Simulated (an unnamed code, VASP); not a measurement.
ZnS: VASP beside the unnamed code

File POSCAR:

```
ZnS
1.0
    0.0959094557      2.7899952900      2.7899952900
    2.7899952900      0.0959094557      2.7899952900
    2.7899952900      2.7899952900      0.0959094557
Zn S
1 1
Direct
    0.0021574035      0.0021574035      0.0021574035
    0.2478425965      0.2478425965      0.2478425965
```

The input INCAR.step1:

```
SYSTEM = ZnS
ALGO = Normal
EDIFF = 1E-5
ENCUT = 520
GGA = PE
ISIF = 2
ISMEAR = 0
LASPH = .True.
LCHARG = .False.
LREAL = .False.
LWAVE = .True.
NBANDS = 16
NELM = 60
PREC = Accurate
SIGMA = 0.01
```

Contents of INCAR.step2:

```
SYSTEM = ZnS
ALGO = Normal
EDIFF = 1E-7
ENCUT = 520
GGA = PE
HFSCREEN = 0.2079
ISIF = 2
ISMEAR = 0
ISTART = 1
LASPH = .True.
LCHARG = .False.
LHFCALC = .True.
LREAL = .False.
LWAVE = .False.
NBANDS = 16
NELM = 60
PREC = Accurate
PRECFOCK = Normal
SIGMA = 0.01
```

KPOINTS

```
k-points
0
Gamma
  6 6 6
  0 0 0
```

Input for the unnamed code:

```yaml
crystal:
  lattice:
    - [0.0959094557, 2.78999529, 2.78999529]
    - [2.78999529, 0.0959094557, 2.78999529]
    - [2.78999529, 2.78999529, 0.0959094557]
  atoms:
    - { symbol: Zn, position: [0.0021574035, 0.0021574035, 0.0021574035] }
    - { symbol: S, position: [0.2478425965, 0.2478425965, 0.2478425965] }
kpoints:
  mp_grid: { grid: [6, 6, 6] }
  band_path:
    path:
      - [0.0, 0.0, 0.0]
      - [-0.5, -0.5, 0.0]
      - [-0.375, -0.375, 0.25]
      - [-0.375, 0.0, 0.375]
      - [0.0, 0.0, 0.5]
      - [-0.5, -0.25, 0.25]
    npoints: 1
hamiltonian:
  xc: hse06
scf:
  occupations: { method: fixed }
  n_extra_bands: 4
output:
  forces: true
  stress: true
  eigenvalues: true
```

Change from the starting cell: shear_111 strain +5.3%.

Alike in both runs: task single point; functional HSE06; k mesh 6 × 6 × 6; no spin polarisation.

|  | VASP | unnamed code |
| --- | --- | --- |
| version | VASP 6.6.1 | unnamed code |
| potentials or method | VASP PAW PBE potentials, release 64 (Zn, S) | plane waves, PAW |
| plane-wave cutoff (eV) | 520 | 420 |
| occupations | gaussian, width 0.01 eV | fixed |
| valence electrons in the cell | 18 | 18 |

|  | VASP | unnamed code | unnamed code less VASP |
| --- | --- | --- | --- |
| gap on the k mesh at the Fermi level (eV) | 2.97 | 2.98 | +0.014 |
| pressure (GPa) | -2.2 | -2.2 | -0.01 |
| traceless stress, the component that is largest in VASP (GPa) | -1.71 | -1.71 | +0.005 |
| rms of the force components (eV/Å) | 0.012 | 0.011 | -0.0004 |

Atom by atom the forces differ by 0.000 eV/Å (rms over components). The unnamed code's warnings: stress exchange threshold loose, stress scf threshold loose.
